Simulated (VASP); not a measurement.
# Te2W in VASP: single point with PBEsol+D4

Aim: the single point of Te2W with PBEsol+D4.

Everything below comes from runs of VASP 6.6.1. Logs are shortened: lines on timing, memory, paths and dates and some standing lists are left out, and cuts for length are marked.

## 1. The cell of the first run

The cell holds a slab with vacuum, 3 atoms: a = 3.496 Å, b = 3.496 Å, c = 23.240 Å, α = 90.00°, β = 90.00°, γ = 120.00°.

## 2. Single point, PBEsol+D4

Contents of INCAR:

```
SYSTEM = Te2W
PREC     = Accurate       ! precision mode
ENCUT    = 400            ! plane-wave cutoff, eV
EDIFF    = 1E-6           ! SCF threshold, eV
ISMEAR   = 0              ! smearing method
SIGMA    = 0.04           ! smearing width, eV
LREAL    = .False.        ! projectors in reciprocal space
LASPH    = .True.         ! aspherical terms in the spheres
NELM     = 120            ! most SCF steps
ALGO     = Normal         ! electronic algorithm
ISIF     = 2              ! what is computed and relaxed
LWAVE    = .False.        ! write WAVECAR
LCHARG   = .False.        ! write CHGCAR
LDIPOL   = .True.       
IDIPOL   = 3            
DIPOL    = 0.5 0.5 0.405
GGA      = PS             ! functional
IVDW     = 13             ! dispersion correction
NBANDS   = 20             ! bands
GGA_COMPAT= .False.      
NELMDL   = -8
```

Contents of KPOINTS:

```
Automatic mesh
0
Gamma
  12 12 1
  0 0 0
```

Contents of POSCAR:

```
Te2W
1.0
    3.4956906499      0.0000000000      0.0000000000
   -1.7478453250      3.0273569066      0.0000000000
    0.0000000000      0.0000000000     23.2400000000
Te W
2 1
Direct
    0.6666666667      0.3333333333      0.3272647752
    0.6666666667      0.3333333333      0.4829332357
    0.3333333333      0.6666666667      0.4049176281
```

Potentials or basis: VASP PAW PBE potentials, release 64 (Te, W_sv).

Launch:

```
> cat potpaw_PBE.64/Te/POTCAR potpaw_PBE.64/W_sv/POTCAR > POTCAR
> mpirun -np 1 vasp_std > vasp.out
```

OUTCAR:

```text
SYSTEM = Te2W
   PREC = Accurate
   ENCUT = 400
   EDIFF = 1E-6
   ISMEAR = 0
   LREAL = .False.
   LASPH = .True.
   NELM = 120
   ISIF = 2
   GGA = PS
   IVDW = 13
   NELMDL = -8

 ion  position               nearest neighbor table
   1  0.667  0.333  0.327-   3 2.71   3 2.71   3 2.71   2 3.62
   2  0.667  0.333  0.483-   3 2.71   3 2.71   3 2.71   1 3.62
   3  0.333  0.667  0.405-   1 2.71   1 2.71   1 2.71   2 2.71   2 2.71   2 2.71

  LATTYP: Found a hexagonal cell.
 ALAT       =     3.4956906499
 C/A-ratio  =     6.6481855311

  Lattice vectors:

 A1 = (   3.4956906499,   0.0000000000,   0.0000000000)
 A2 = (  -1.7478453250,   3.0273569066,   0.0000000000)
 A3 = (   0.0000000000,   0.0000000000,  23.2400000000)

Analysis of symmetry for initial positions (statically):
=====================================================================
 Subroutine PRICEL returns:
 Original cell was already a primitive cell.

 Routine SETGRP: Setting up the symmetry group for a
 hexagonal supercell.

 Subroutine GETGRP returns: Found  6 space group operations
 (whereof  6 operations were pure point group operations)
 out of a pool of 24 trial point group operations.

The static configuration has the point symmetry C_3v.

Analysis of symmetry for dynamics (positions and initial velocities):
=====================================================================
 Subroutine PRICEL returns:
 Original cell was already a primitive cell.

 Routine SETGRP: Setting up the symmetry group for a
 hexagonal supercell.

 Subroutine GETGRP returns: Found  6 space group operations
 (whereof  6 operations were pure point group operations)
 out of a pool of 24 trial point group operations.

The dynamic configuration has the point symmetry C_3v.

 Subroutine INISYM returns: Found  6 space group operations
 (whereof  6 operations are pure point group operations),
 and found     1 'primitive' translations

----------------------------------------------------------------------------------------

                                     Primitive cell

  volume of cell :     245.9420

  direct lattice vectors                    reciprocal lattice vectors
     3.495690650  0.000000000  0.000000000     0.286066503  0.165160573  0.000000000
    -1.747845325  3.027356907  0.000000000     0.000000000  0.330321145  0.000000000
     0.000000000  0.000000000 23.240000000     0.000000000  0.000000000  0.043029260

  length of vectors
     3.495690650  3.495690650 23.240000000     0.330321145  0.330321145  0.043029260

  position of ions in fractional coordinates (direct lattice)
     0.666666667  0.333333333  0.327264775
     0.666666667  0.333333333  0.482933236
     0.333333333  0.666666667  0.404917628

  ion indices of the primitive-cell ions
   primitive index   ion index
                 1           1
                 2           2
                 3           3

----------------------------------------------------------------------------------------

 KPOINTS: Automatic mesh

Automatic generation of k-mesh.
 Grid dimensions read from file:
 generate k-points for:   12   12    1

 Generating k-lattice:

  Cartesian coordinates                     Fractional coordinates (reciprocal lattice)
     0.023838875  0.013763381  0.000000000     0.083333333  0.000000000  0.000000000
     0.000000000  0.027526762  0.000000000     0.000000000  0.083333333  0.000000000
     0.000000000  0.000000000  0.043029260     0.000000000  0.000000000  1.000000000

  Length of vectors
     0.027526762  0.027526762  0.043029260

  Shift w.r.t. Gamma in fractional coordinates (k-lattice)
     0.000000000  0.000000000  0.000000000

 Subroutine IBZKPT returns following result:
 ===========================================

 Found     19 irreducible k-points:

 Following reciprocal coordinates:
            Coordinates               Weight
  0.000000  0.000000  0.000000      1.000000
  0.083333 -0.000000  0.000000      6.000000
  0.166667 -0.000000  0.000000      6.000000
  0.250000 -0.000000  0.000000      6.000000
  0.333333 -0.000000  0.000000      6.000000
  0.416667  0.000000  0.000000      6.000000
[... 11 lines left out ...]
  0.333333  0.250000  0.000000     12.000000
  0.333333  0.333333  0.000000      2.000000
   k-points           NKPTS =     19   k-points in BZ     NKDIM =     19   number of bands    NBANDS=     20
   number of dos      NEDOS =    301   number of ions     NIONS =      3
   total plane-waves  NPLWV =  92160
   dimension x,y,z NGX =    24 NGY =   24 NGZ =  160
   dimension x,y,z NGXF=    48 NGYF=   48 NGZF=  320
   ions per type =               2   1
   NGX,Y,Z   is equivalent  to a cutoff of  11.41, 11.41, 11.45 a.u.
   NGXF,Y,Z  is equivalent  to a cutoff of  22.83, 22.83, 22.89 a.u.
 SYSTEM =  Te2W
   PREC   = accura    normal or accurate (medium, high low for compatibility)
   ISTART =      0    job   : 0-new  1-cont  2-samecut
   ICHARG =      2    charge: 1-file 2-atom 10-const
   ISPIN  =      1    spin polarized calculation?
   LNONCOLLINEAR =      F non collinear calculations
   LSORBIT =      F    spin-orbit coupling
   LASPH  =      T    aspherical Exc in radial PAW
   ENCUT  =  400.0 eV  29.40 Ry    5.42 a.u.   5.70  5.70 37.90*2*pi/ulx,y,z
   NELM   =    120;   NELMIN=  2; NELMDL= -8     # of ELM steps
   EDIFF  = 0.1E-05   stopping-criterion for ELM
   LREAL  =      F    real-space projection
   EDIFFG = 0.1E-04   stopping-criterion for IOM
   NSW    =      0    number of steps for IOM
   IBRION =     -1    ionic relax: 0-MD 1-quasi-New 2-CG
   NFREE  =      0    steps in history (QN), initial steepest desc. (CG)
   ISIF   =      2    stress and relaxation
   ISYM   =      2    0-nonsym 1-usesym 2-fastsym
   POTIM  = 0.5000    time-step for ionic-motion
   TEBEG  =    0.0;   TEEND  =   0.0 temperature during run
   PSTRESS=    0.0 pullay stress
   NELECT =      26.0000    total number of electrons
   NUPDOWN=      -1.0000    fix difference up-down
   EMIN   =  10.00;   EMAX   =-10.00  energy-range for DOS
   EFERMI =   0.00;   METHOD = LEGACY
   ISMEAR =     0;   SIGMA  =   0.04  broadening in eV -4-tet -1-fermi 0-gaus
   EFERMI_NEDOS =   21; number of points for ismear=-14 and -15
   IALGO  =     38    algorithm
   IMIX   =      4    mixing-type and parameters
     AMIX     =   0.40;   BMIX     =  1.00
     AMIX_MAG =   1.60;   BMIX_MAG =  1.00
  volume/ion in A,a.u.               =      81.98       553.23
  Fermi-wavevector in a.u.,A,eV,Ry     =   0.774084  1.462808  8.152703  0.599207
  Thomas-Fermi vector in A             =   1.876066
   LORBIT       =      0    0 simple, 1 ext, 2 COOP (PROOUT), +10 PAW based schemes
   GGA     = PS    functional components
   LHFCALC =     F    Hartree Fock is set to
   AEXX    =    0.0000 exact exchange contribution
   IVDW    =    13    specifies the selected vdW correction
   LEPSILON=     F    determine dielectric tensor
   LRPA    =     F    only Hartree local field effects (RPA)
 non-spin polarized calculation
 Gauss-broadening in eV      SIGMA  =   0.04
  energy-cutoff  :      400.00
  volume of cell :      245.94
 maximum number of plane-waves:      4488
 NGX is ok and might be reduce to    24
   NGX = 11   NGY = 11   NGZ = 75

 dipolmoment           0.000000      0.000000      0.000137 electrons x Angstroem

 number of electron      25.9999997 magnetization

 dipolmoment           0.000000      0.000000     -0.000625 electrons x Angstroem

 Free energy of the ion-electron system (eV)
  ---------------------------------------------------
  ext. energy  EPLUGINS =         0.00000000
  ---------------------------------------------------
  free energy    TOTEN  =       -21.03575941 eV

  energy without entropy =      -21.03575941  energy(sigma->0) =      -21.03575941

 E-fermi :  -0.6824     XC(G=0):  -3.6942

 val. band max:       -0.9383288931   @ k =   0.3333   0.3333   0.0000
 cond. band min:       0.2572999870   @ k =   0.3333   0.3333   0.0000
 fundamental gap:      1.1956288801
 Fermi energy:        -0.6824495236

 k-point     1 :       0.0000    0.0000    0.0000
  band No.  band energies     occupation
      1     -74.7644      2.00000
      2     -39.0097      2.00000
      3     -38.9320      2.00000
      4     -38.9320      2.00000
      5     -14.1695      2.00000
      6     -12.9541      2.00000
[... 12 lines left out ...]
     19       3.4770      0.00000
     20       3.9848      0.00000

 k-point     2 :       0.0833   -0.0000    0.0000
  band No.  band energies     occupation
      1     -74.7641      2.00000
      2     -39.0081      2.00000
      3     -38.9400      2.00000
      4     -38.9339      2.00000
      5     -14.0624      2.00000
      6     -12.8845      2.00000
[... 12 lines left out ...]
     19       3.6001      0.00000
     20       4.1353      0.00000

 k-point     3 :       0.1667   -0.0000    0.0000
  band No.  band energies     occupation
      1     -74.7634      2.00000
      2     -39.0036      2.00000
      3     -38.9620      2.00000
      4     -38.9391      2.00000
      5     -13.7504      2.00000
      6     -12.6823      2.00000
[... 12 lines left out ...]
     19       3.9522      0.00000
     20       4.4691      0.00000

 k-point     4 :       0.2500   -0.0000    0.0000
  band No.  band energies     occupation
      1     -74.7623      2.00000
      2     -38.9974      2.00000
      3     -38.9919      2.00000
      4     -38.9462      2.00000
      5     -13.2646      2.00000
      6     -12.3707      2.00000
[... 314 lines left out ...]
 k-point    18 :       0.3333    0.2500    0.0000
  band No.  band energies     occupation
      1     -74.7599      2.00000
      2     -39.0308      2.00000
      3     -38.9945      2.00000
      4     -38.9828      2.00000
      5     -11.6239      2.00000
      6     -11.3629      2.00000
[... 12 lines left out ...]
     19       4.7419      0.00000
     20       6.0952      0.00000

 k-point    19 :       0.3333    0.3333    0.0000
  band No.  band energies     occupation
      1     -74.7597      2.00000
      2     -39.0220      2.00000
      3     -39.0083      2.00000
      4     -38.9819      2.00000
      5     -11.5042      2.00000
      6     -11.2885      2.00000
[... 12 lines left out ...]
     19       4.1112      0.00000
     20       6.1774      0.00000

------------------------ aborting loop because EDIFF is reached ----------------------------------------

 vacuum level on the upper side and lower side of the slab       (xc-potential included)        -0.012        -0.002

  DFT-D4 for vdW energy calculation

  Edisp (eV):   -0.68397

  FORCE on cell =-STRESS in cart. coord.  units (eV):
  Direction    XX          YY          ZZ          XY          YZ          ZX
  --------------------------------------------------------------------------------------
  -------------------------------------------------------------------------------------
  Total      -0.62397    -0.62397     0.00426     0.00000    -0.00000    -0.00000
  in kB      -4.06485    -4.06485     0.02776     0.00000    -0.00000    -0.00000
  external pressure =       -2.70 kB  Pullay stress =        0.00 kB

 VOLUME and BASIS-vectors are now :
 -----------------------------------------------------------------------------
  energy-cutoff  :      400.00
  volume of cell :      245.94
      direct lattice vectors                 reciprocal lattice vectors
     3.495690650  0.000000000  0.000000000     0.286066503  0.165160573  0.000000000
    -1.747845325  3.027356907  0.000000000     0.000000000  0.330321145  0.000000000
     0.000000000  0.000000000 23.240000000     0.000000000  0.000000000  0.043029260

 POSITION                                       TOTAL-FORCE (eV/Angst)
 -----------------------------------------------------------------------------------
      1.74785      1.00912      7.60563         0.000000     -0.000000     -0.055933
      1.74785      1.00912     11.22337         0.000000     -0.000000     -0.046784
     -0.00000      2.01824      9.41029        -0.000000      0.000000      0.102717
 -----------------------------------------------------------------------------------
    total drift:                                0.000000     -0.000000      0.000028

  FREE ENERGIE OF THE ION-ELECTRON SYSTEM (eV)
  ---------------------------------------------------
  free  energy   TOTEN  =       -21.7197300744 eV

  energy  without entropy=      -21.7197300744  energy(sigma->0) =      -21.71973007

 vacuum level on the upper side and lower side of the slab         3.812         3.823
```

Wall time 81 s (1 thread of Intel Xeon (Emerald Rapids), shared host); peak memory 0.3 GiB.

What came out:

| Property | Result |
| --- | --- |
| Free energy | -21.7197 eV |
| Largest force | 0.103 eV/Å |
| Band gap on the k mesh | 1.20 eV |
| Dispersion energy per atom | -0.228 eV |

Forces on the atoms (eV/Å):
```
Te   0.000  0.000 -0.056
Te   0.000  0.000 -0.047
W    0.000  0.000  0.103
```

Caveat: the PAW data sets were made with another functional, which shifts forces and pressure a little; spin-orbit coupling is left out, which moves the levels of the heavy elements.
